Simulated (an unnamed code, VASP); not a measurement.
Sb in VASP and in the unnamed code

Contents of INCAR:

```
PREC = Accurate
ENCUT = 400
EDIFF = 1E-6
ISMEAR = -1
SIGMA = 0.02
LREAL = False
LASPH = True
NELM = 120
ALGO = Normal
ISIF = 2
LWAVE = False
LCHARG = True
LDIPOL = True
IDIPOL = 3
DIPOL = 0.5 0.5 0.327
GGA = PE
LELF = True
LVHAR = True
LVACPOTAV = True
NBANDS = 38
GGA_COMPAT = False
NELMDL = -8
```

The input KPOINTS:

```
Automatic mesh
0
Gamma
  6 6 1
```

POSCAR

```
Sb
1.0
    5.1037682625      0.0000000000      0.0000000000
    0.0000000000      4.2188760407      0.0000000000
    0.0000000000      0.0000000000     29.0216962420
Sb
4
Direct
    0.0577054415      0.0000000000      0.3752020112
    0.4422945585      0.5000000000      0.3752020112
    0.5577054415      0.5000000000      0.2794806043
    0.9422945585      0.0000000000      0.2794806043
```

Input for the unnamed code:

```yaml
crystal:
  lattice:
    - [5.1037682625, 0.0, 0.0]
    - [0.0, 4.2188760407, 0.0]
    - [0.0, 0.0, 29.021696242]
  atoms:
    - { symbol: Sb, position: [0.0577054415, 0.0, 0.3752020112] }
    - { symbol: Sb, position: [0.4422945585, 0.5, 0.3752020112] }
    - { symbol: Sb, position: [0.5577054415, 0.5, 0.2794806043] }
    - { symbol: Sb, position: [0.9422945585, 0.0, 0.2794806043] }
  periodic: [true, true, false]
kpoints:
  mp_grid: { grid: [6, 6, 1] }
  band_path:
    path:
      - [0.0, 0.0, 0.0]
      - [0.5, 0.0, 0.0]
      - [0.5, 0.5, 0.0]
      - [0.0, 0.5, 0.0]
      - [0.4, 0.0, 0.0]
      - [0.38151, 0.0, 0.0]
    npoints: 1
hamiltonian:
  xc: pbe
scf:
  occupations: { method: fermi_dirac, width: 0.02 }
  n_extra_bands: 5
output:
  forces: true
  stress: true
  eigenvalues: true
  write_density: true
  write_potential: true
  elf: true
  volumetric_format: npy
```

Change from the starting cell: hydrostatic strain -0.5%.

Alike in both runs: task single point; functional PBE; k mesh 6 × 6 × 1; occupations fermi-dirac, width 0.02 eV; no spin polarisation.

|  | VASP | unnamed code |
| --- | --- | --- |
| version | VASP 6.6.1 | unnamed code |
| potentials or method | VASP PAW PBE potentials, release 64 (Sb_d_GW) | plane waves, PAW |
| plane-wave cutoff (eV) | 400 | 420 |
| valence electrons in the cell | 60 | 60 |

The unnamed code gave:

```
rms of the force components (eV/Å) : 0.149
```

Q: What did VASP give for the same quantities?

A: rms of the force components (eV/Å): 0.148.

Atom by atom the forces differ by 0.002 eV/Å (rms over components). With one functional, cell and mesh, what is left measures potentials, basis and numerics.

Spin-orbit coupling is off throughout.

Run times:

|  | VASP | unnamed code |
| --- | --- | --- |
| wall time | not given | 10 s |
| run on | 1 core | 4 threads |
| processor | Intel Xeon Platinum 8375C (Ice Lake) | Arm Neoverse V1 |
| launch command | `mpirun -np 1 vasp_std > vasp.out` | `dft run input.yaml --threads 4 --pin off --max-ram 5529MiB --backend cpu --events-out ev --progress --plain --runs-dir out` |

Each run was timed once on a shared host, so it is rough. A run may also have computed things that aren't shown. The unnamed code was a development build.
